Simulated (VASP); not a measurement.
The system is CO2.

```
C O
1.0
     2.79557   -2.51334    0.00000
     2.79557    2.51334    0.00000
     0.00000    0.00000    6.74304
C O
2 4
Cartesian
  0.0000 0.0000 0.0000
  2.7956 0.0000 3.3715
  2.7956 -1.5747 6.0459
  2.7956 1.5747 0.6971
  2.7956 -0.9386 2.6744
  2.7956 0.9386 4.0686
```

| Item | Value |
| --- | --- |
| Program | VASP 6.6.1 |
| Task | relaxation of cell and atoms |
| Functional | PBE |
| Dispersion | D4 |
| Potentials or basis | VASP PAW PBE potentials, release 64 (C, O) |
| Cutoff | 600 eV |
| k mesh | 6 × 6 × 4 |
| Occupations | fermi-dirac, width 0.02 eV |
| Spin | no spin polarisation |

At the start: pressure 1.2 GPa; volume 15.79 Å³/atom.

Problem. How do energy, volume and symmetry change on relaxing?

Solution. Over 32 steps the energy falls by 2.5 meV/atom and the volume is 14.85 Å³/atom (-6.0 %); space group Cmce (No. 64, to 0.1 Å) before and after.

Step by step:
| step | energy change (eV) | largest force (eV/Å) | pressure (GPa) | volume (Å³) |
| --- | --- | --- | --- | --- |
| 1 | 0.0000 | 0.6060 | 1.16 | 94.76 |
| 2 | 0.2370 | 3.2289 | -9.00 | 96.33 |
| 3 | -0.0063 | 0.0030 | -0.41 | 94.97 |
| 4 | -0.0064 | 0.0260 | -0.34 | 94.96 |
| 5 | -0.0063 | 0.0367 | -0.32 | 94.95 |
| 6 | -0.0073 | 0.0366 | -0.30 | 94.59 |
| 7 | -0.0097 | 0.0377 | -0.24 | 93.52 |
| 8 | -0.0134 | 0.0439 | -0.09 | 91.39 |
| 9 | -0.0140 | 0.0746 | 0.37 | 87.23 |
| 10 | -0.0149 | 0.0656 | 0.17 | 89.01 |
| 11 | -0.0039 | 0.7418 | -2.04 | 88.68 |
| 12 | -0.0150 | 0.0038 | 0.00 | 88.98 |
| 13 | -0.0150 | 0.0017 | -0.01 | 88.98 |
| 14 | -0.0150 | 0.0009 | 0.00 | 88.95 |
| 15 | -0.0151 | 0.0027 | 0.01 | 88.87 |
| 16 | -0.0151 | 0.0059 | 0.01 | 88.71 |
| 17 | -0.0149 | 0.1189 | 0.34 | 88.71 |
| 18 | -0.0151 | 0.0061 | 0.04 | 88.71 |
| 19 | -0.0151 | 0.0113 | 0.04 | 88.75 |
| 20 | -0.0152 | 0.0230 | 0.06 | 88.83 |
| 21 | -0.0152 | 0.0181 | 0.06 | 88.84 |
| 22 | -0.0152 | 0.0070 | 0.02 | 88.87 |
| 23 | -0.0152 | 0.0170 | -0.06 | 88.93 |
| 24 | -0.0152 | 0.0095 | -0.03 | 88.91 |
| 25 | -0.0152 | 0.0110 | -0.02 | 88.91 |
| 26 | -0.0152 | 0.0144 | -0.03 | 88.92 |
| 27 | -0.0152 | 0.0157 | -0.04 | 88.95 |
| 28 | -0.0152 | 0.0182 | -0.05 | 88.98 |
| 29 | -0.0152 | 0.0227 | -0.08 | 89.05 |
| 30 | -0.0152 | 0.0091 | -0.04 | 89.07 |
| 31 | -0.0152 | 0.0063 | 0.00 | 89.10 |
| 32 | -0.0152 | 0.0045 | -0.01 | 89.09 |

Final structure:
```cif
data_structure
_symmetry_space_group_name_H-M 'P 1'
_symmetry_Int_Tables_number 1
_cell_length_a 3.6904
_cell_length_b 3.6904
_cell_length_c 6.5822
_cell_angle_alpha 90.000
_cell_angle_beta 90.000
_cell_angle_gamma 83.623
_cell_volume 89.09
loop_
_atom_site_label
_atom_site_type_symbol
_atom_site_fract_x
_atom_site_fract_y
_atom_site_fract_z
_atom_site_occupancy
C1 C 0.00000 0.00000 0.00000 1
C2 C 0.50000 0.50000 0.50000 1
O1 O 0.80765 0.19235 0.89439 1
O2 O 0.19235 0.80765 0.10561 1
O3 O 0.69235 0.30765 0.39439 1
O4 O 0.30765 0.69235 0.60561 1
```

Cost: the PBE+D4 cell relaxation behind this (6 atoms in its input) took 8 min (wall time) on one MPI rank of Intel Xeon 6975P-C (Granite Rapids). Launch command: `mpirun -np 1 vasp_std > vasp.out`. The host was shared with other jobs.
